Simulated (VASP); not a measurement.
# LaOF in VASP: single point with LDA

Aim: the single point of LaOF with LDA.

Everything below comes from runs of VASP 6.6.1. Logs are shortened: lines on timing, memory, paths and dates and some standing lists are left out, and cuts for length are marked.

## (1) The cell of the first run

The cell holds a slab with vacuum, 6 atoms: a = 4.250 Å, b = 7.084 Å, c = 18.573 Å, α = 90.00°, β = 90.00°, γ = 111.36°.

## (2) Single point, LDA

INCAR

```
PREC = Accurate
ENCUT = 520
EDIFF = 1E-7
ISMEAR = -1
SIGMA = 0.1
LREAL = F
LASPH = T
NELM = 100
ALGO = Normal
ISIF = 2
LWAVE = F
LCHARG = F
GGA = CA
NBANDS = 33
```

KPOINTS

```
Automatic mesh
0
Gamma
  4 2 1
```

POSCAR

```
LaOF
1.0
   -4.2503640000      0.0000000000      0.0000000000
    2.5797300000      6.5971810000      0.0000000000
    0.0000000000      0.0000000000    -18.5731562100
La F O
2 2 2
Direct
    0.4036263434      0.3081802667      0.4630355290
    0.1297741112      0.7349142005      0.5421128265
    0.2524336624      0.9627348408      0.4362826177
    0.2950948939      0.0999432940      0.5605727477
    0.5795631645      0.6532130921      0.4928319186
    0.9194444175      0.4000978600      0.5207711657
```

Potentials or basis: VASP PAW LDA potentials, release 64 (La, F, O).

The run is started by

```
$ cat potpaw_LDA.64/La/POTCAR potpaw_LDA.64/F/POTCAR potpaw_LDA.64/O/POTCAR > POTCAR
$ mpirun -np 1 vasp_std > vasp.out
```

OUTCAR:

```text
PREC = Accurate
   ENCUT = 520
   EDIFF = 1E-7
   ISMEAR = -1
   LREAL = F
   LASPH = T
   NELM = 100
   ISIF = 2
   GGA = CA

 ion  position               nearest neighbor table
   1  0.404  0.308  0.463-   4 2.27   6 2.31   3 2.35   5 2.35   6 2.60
   2  0.130  0.735  0.542-   6 2.24   5 2.37   5 2.38   4 2.44   3 2.48
   3  0.252  0.963  0.436-   1 2.35   2 2.48
   4  0.295  0.100  0.561-   1 2.27   2 2.44
   5  0.580  0.653  0.493-   1 2.35   2 2.37   2 2.38
   6  0.919  0.400  0.521-   2 2.24   1 2.31   1 2.60

  LATTYP: Found a simple monoclinic cell.
 ALAT       =     4.2503640000
 B/A-ratio  =     4.3697801435
 C/A-ratio  =     1.6011394359
 COS(beta)  =    -0.2454856086

  Lattice vectors:

 A1 = (  -4.2503640000,   0.0000000000,   0.0000000000)
 A2 = (   0.0000000000,   0.0000000000, -18.5731562100)
 A3 = (   1.6706340000,  -6.5971810000,   0.0000000000)

Analysis of symmetry for initial positions (statically):
=====================================================================
 Subroutine PRICEL returns:
 Original cell was already a primitive cell.

 Routine SETGRP: Setting up the symmetry group for a
 simple monoclinic supercell.

 Subroutine GETGRP returns: Found  1 space group operations
 (whereof  1 operations were pure point group operations)
 out of a pool of  4 trial point group operations.

The static configuration has the point symmetry C_1 .

Analysis of symmetry for dynamics (positions and initial velocities):
=====================================================================
 Subroutine PRICEL returns:
 Original cell was already a primitive cell.

 Routine SETGRP: Setting up the symmetry group for a
 simple monoclinic supercell.

 Subroutine GETGRP returns: Found  1 space group operations
 (whereof  1 operations were pure point group operations)
 out of a pool of  4 trial point group operations.

The dynamic configuration has the point symmetry C_1 .

 Subroutine INISYM returns: Found  1 space group operations
 (whereof  1 operations are pure point group operations),
 and found     1 'primitive' translations

----------------------------------------------------------------------------------------

                                     Primitive cell

  volume of cell :     520.7991

[... 76 lines left out ...]
   NELM   =    100;   NELMIN=  2; NELMDL= -5     # of ELM steps
   EDIFF  = 0.1E-06   stopping-criterion for ELM
   LREAL  =      F    real-space projection
   EDIFFG = 0.1E-05   stopping-criterion for IOM
   NSW    =      0    number of steps for IOM
   IBRION =     -1    ionic relax: 0-MD 1-quasi-New 2-CG
   NFREE  =      0    steps in history (QN), initial steepest desc. (CG)
   ISIF   =      2    stress and relaxation
   ISYM   =      2    0-nonsym 1-usesym 2-fastsym
   POTIM  = 0.5000    time-step for ionic-motion
   TEBEG  =    0.0;   TEEND  =   0.0 temperature during run
   PSTRESS=    0.0 pullay stress
   NELECT =      48.0000    total number of electrons
   NUPDOWN=      -1.0000    fix difference up-down
   EMIN   =  10.00;   EMAX   =-10.00  energy-range for DOS
   EFERMI =   0.00;   METHOD = LEGACY
   ISMEAR =    -1;   SIGMA  =   0.10  broadening in eV -4-tet -1-fermi 0-gaus
   EFERMI_NEDOS =   21; number of points for ismear=-14 and -15
   IALGO  =     38    algorithm
   IMIX   =      4    mixing-type and parameters
     AMIX     =   0.40;   BMIX     =  1.00
     AMIX_MAG =   1.60;   BMIX_MAG =  1.00
  volume/ion in A,a.u.               =      86.80       585.75
  Fermi-wavevector in a.u.,A,eV,Ry     =   0.739489  1.397432  7.440268  0.546844
  Thomas-Fermi vector in A             =   1.833664
   LORBIT       =      0    0 simple, 1 ext, 2 COOP (PROOUT), +10 PAW based schemes
   GGA     = CA    functional components
   LHFCALC =     F    Hartree Fock is set to
   AEXX    =    0.0000 exact exchange contribution
   IVDW    =     0    specifies the selected vdW correction
   LEPSILON=     F    determine dielectric tensor
   LRPA    =     F    only Hartree local field effects (RPA)
 non-spin polarized calculation
  energy-cutoff  :      520.00
  volume of cell :      520.80
 maximum number of plane-waves:     14068
 NGX is ok and might be reduce to    32
   NGX = 15   NGY = 27   NGZ = 69

 number of electron      47.9999973 magnetization

 Free energy of the ion-electron system (eV)
  ---------------------------------------------------
  ext. energy  EPLUGINS =         0.00000000
  ---------------------------------------------------
  free energy    TOTEN  =       -46.20949607 eV

  energy without entropy =      -46.20949497  energy(sigma->0) =      -46.20949552

 E-fermi :  -1.4149     XC(G=0):  -2.6353

 val. band max:       -2.9333666384   @ k =   0.2500   0.0000   0.0000
 cond. band min:      -0.0617101329   @ k =   0.0000   0.0000   0.0000
 fundamental gap:      2.8716565056
 Fermi energy:        -1.4148590950

 k-point     1 :       0.0000    0.0000    0.0000
  band No.  band energies     occupation
      1     -33.2001      2.00000
      2     -32.9984      2.00000
      3     -24.3103      2.00000
      4     -23.8570      2.00000
      5     -19.4284      2.00000
      6     -18.3286      2.00000
[... 205 lines left out ...]
     32       1.5727      0.00000
     33       1.6011      0.00000

------------------------ aborting loop because EDIFF is reached ----------------------------------------

  FORCE on cell =-STRESS in cart. coord.  units (eV):
  Direction    XX          YY          ZZ          XY          YZ          ZX
  --------------------------------------------------------------------------------------
  -------------------------------------------------------------------------------------
  Total       -6.0827661     -7.9853843     -4.1361485     -0.8745565      1.3429540     -0.2394359
  in kB      -18.7129159    -24.5660973    -12.7243754     -2.6904703      4.1314404     -0.7365965
  external PRESSURE =     -18.6677962 kB  Pullay stress =       0.0000000 kB

 VOLUME and BASIS-vectors are now :
 -----------------------------------------------------------------------------
  energy-cutoff  :      520.00
  volume of cell :      520.80
      direct lattice vectors                 reciprocal lattice vectors
    -4.250364000  0.000000000  0.000000000    -0.235273967  0.092000403  0.000000000
     2.579730000  6.597181000  0.000000000     0.000000000  0.151579895  0.000000000
     0.000000000  0.000000000-18.573156210     0.000000000  0.000000000 -0.053841145

 POSITION                                       TOTAL-FORCE (eV/Angst)
 -----------------------------------------------------------------------------------
     -0.92054      2.03312     -8.60003         0.088399      0.818615     -2.838825
      1.34429      4.84836    -10.06875         0.035542     -0.362281      2.607149
      1.41066      6.35134     -8.10315        -0.083071     -0.013208      0.117744
     -0.99643      0.65934    -10.41161         0.213895     -0.318932     -0.452597
     -0.77824      4.30937     -9.15344        -0.061909      0.204288     -0.877569
     -2.87583      2.63952     -9.67236        -0.192856     -0.328482      1.444097
 -----------------------------------------------------------------------------------
    total drift:                                0.000236     -0.000856      0.000011

  FREE ENERGIE OF THE ION-ELECTRON SYSTEM (eV)
  ---------------------------------------------------
  free  energy   TOTEN  =       -46.2094960655 eV

  energy  without entropy=      -46.2094949654  energy(sigma->0) =      -46.20949552
```

stdout:

```text
POSCAR found type information on POSCAR LaF O
 POSCAR found :  3 types and       6 ions
 scaLAPACK will be used
 LDA part: xc-table for (Slater(with rela. corr.)+CA(PZ))
 , standard interpolation
 POSCAR, INCAR and KPOINTS ok, starting setup
 FFT: planning ... GRIDC
 FFT: planning ... GRID_SOFT
 FFT: planning ... GRID
 WAVECAR not read
 entering main loop
```

Wall time 2.7 min (1 thread of Intel Xeon 6975P-C (Granite Rapids), shared host); peak memory 0.44 GiB.

Results:

* Free energy: -46.2095 eV
* Largest force: 2.956 eV/Å
* Band gap on the k mesh: 2.87 eV, indirect (least direct gap 2.94 eV)

Forces in eV/Å, atoms in the order of the input:
```
La   0.088  0.819 -2.839
La   0.036 -0.362  2.607
F   -0.083 -0.013  0.118
F    0.214 -0.319 -0.453
O   -0.062  0.204 -0.878
O   -0.193 -0.328  1.444
```

Caveat: the k points lie up to 0.48 Å⁻¹ apart; spin-orbit coupling is left out, which moves the levels of the heavy elements.
